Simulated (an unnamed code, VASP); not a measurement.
Two plane-wave programs on Cu

INCAR

```
SYSTEM = Cu
  PREC = Accurate
  ENCUT = 520
  EDIFF = 1E-6
  ISMEAR = 0
  SIGMA = 0.15
  LREAL = .False.
  LASPH = .True.
  NELM = 80
  ALGO = Fast
  ISIF = 2
  LWAVE = .False.
  LCHARG = .False.
  NBANDS = 12
```

KPOINTS

```
Automatic mesh
0
Gamma
  24 24 24
  0 0 0
```

Contents of POSCAR:

```
Cu
1.0
   -1.4209811096      1.4209811096      1.4614790712
    1.4209811096     -1.4209811096      1.4614790712
    1.4209811096      1.4209811096     -1.4614790712
Cu
1
Direct
    0.0000000000      0.0000000000      0.0000000000
```

Input for the unnamed code:

```yaml
crystal:
  lattice:
    - [-1.4209811096, 1.4209811096, 1.4614790712]
    - [1.4209811096, -1.4209811096, 1.4614790712]
    - [1.4209811096, 1.4209811096, -1.4614790712]
  atoms:
    - { symbol: Cu, position: [0.0, 0.0, 0.0] }
basis:
  ecutwfc: 520.0
kpoints:
  mp_grid: { grid: [24, 24, 24] }
hamiltonian:
  xc: lda
  pseudopotentials: { kind: paw, paw: { folder: soft_1 } }
scf:
  occupations: { method: gaussian, width: 0.15 }
output:
  forces: true
  stress: true
  eigenvalues: true
```

Alike in both runs: task single point; functional LDA; k mesh 24 × 24 × 24; occupations gaussian, width 0.15 eV; no spin polarisation.

|  | VASP | unnamed code |
| --- | --- | --- |
| version | VASP 6.6.1 | unnamed code |
| potentials or method | VASP PAW LDA potentials, release 64 (Cu) | scalar-relativistic, plane waves, PAW |
| plane-wave cutoff (eV) | 520 | 520 |
| valence electrons in the cell | 11 | 19 |

```csv
,VASP,unnamed code,unnamed code less VASP
gap on the k mesh at the Fermi level (eV),none,none,-
pressure (GPa),-11.0,-11.9,-0.92
"traceless stress, the component that is largest in VASP (GPa)",0.35,0.34,-0.008
```

The unnamed code warns that its potentials were made for another functional, while VASP's fit it. LDA's correlation is that of Perdew and Zunger in VASP and of Perdew and Wang (1992) in the unnamed code. A gap of «none» marks a metal or a gap that the smearing closes. VASP's potentials hold 11 valence electrons a cell and the unnamed code's 19, so a difference there can come from the potentials and not from the codes.

Cost of the runs:

- unnamed code: 4.2 s of wall time on 1 thread of an AMD EPYC 9R45 (Zen 5), started by `dft run input.yaml --threads 1 --pin off --max-ram 2048MiB --backend cpu --events-out ev --progress --plain --runs-dir out`.

Each time is that of a single run on a host shared with other jobs, which can slow it. A run may also have computed things that aren't shown. The unnamed code was a development build. These times show the scale of the cost.
